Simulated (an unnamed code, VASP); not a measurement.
# One calculation of Sc, two programs

The input INCAR:

```
SYSTEM = Sc
PREC = Accurate
ENCUT = 600
EDIFF = 1E-7
ISMEAR = -1
SIGMA = 0.05
LREAL = .False.
LASPH = .True.
NELM = 60
ALGO = Normal
ISIF = 3
LWAVE = .False.
LCHARG = .False.
GGA = PE
IBRION = 2
NSW = 100
EDIFFG = -0.005
```

Contents of KPOINTS:

```
Automatic mesh
0
Gamma
  15 15 8
  0 0 0
```

Contents of POSCAR:

```
Sc
1.0
    3.0842924831      0.0000000000      0.0000000000
   -1.5421462416      2.6710756431      0.0000000000
    0.0000000000      0.0000000000      4.9965538226
Sc
2
Direct
    0.3333333333      0.6666666667      0.2500000000
    0.6666666667      0.3333333333      0.7500000000
```

Input for the unnamed code:

```yaml
crystal:
  lattice:
    - [3.0842924831, 0.0, 0.0]
    - [-1.5421462416, 2.6710756431, 0.0]
    - [0.0, 0.0, 4.9965538226]
  atoms:
    - { symbol: Sc, position: [0.3333333333, 0.6666666667, 0.25] }
    - { symbol: Sc, position: [0.6666666667, 0.3333333333, 0.75] }
kpoints:
  mp_grid: { grid: [15, 15, 8] }
scf:
  occupations: { method: fermi_dirac, width: 0.05 }
hamiltonian:
  xc: pbe
  pseudopotentials: { kind: paw }
output:
  forces: true
  stress: true
relax:
  f_tol: 0.005
  max_steps: 80
  cell: {}
```

Alike in both runs: task relaxation of cell and atoms; functional PBE; k mesh 15 × 15 × 8; occupations fermi-dirac, width 0.05 eV; no spin polarisation.

```csv
,VASP,unnamed code
version,VASP 6.6.1,unnamed code
potentials or method,"VASP PAW PBE potentials, release 64 (Sc_sv)","PAW with the unnamed code's default frozen-core files, scalar-relativistic"
plane-wave cutoff (eV),600,420
valence electrons in the cell,22,22
```

The unnamed code gave:

| Item | Value |
| --- | --- |
| relaxed volume (Å³/atom) | 24.66 |
| relaxed cell length with the largest relative difference (Å) | 3.319 |

**Question.** Which values does VASP return?

**Answer.** Relaxed volume (Å³/atom): 24.66; relaxed cell length with the largest relative difference (Å): 3.320.

Noted on VASP's run: the volume moved by over 15 %.

How long it took:

|  | unnamed code | VASP |
| --- | --- | --- |
| wall time | 26 s | not given |
| run on | 1 thread | 1 core |
| processor | Arm Neoverse V1 | Intel Xeon Platinum 8259CL (Skylake/Cascade Lake) |
| launch command | `dft run input.yaml --threads 1 --pin off --max-ram 2048MiB --backend cpu --events-out ev --progress --plain --runs-dir out` | `mpirun -np 1 vasp_std > vasp.out` |

Each time is that of a single run on a shared host, so it is rough. The unnamed code's time covers its whole relaxation, of 6 steps. The unnamed code was a development build.
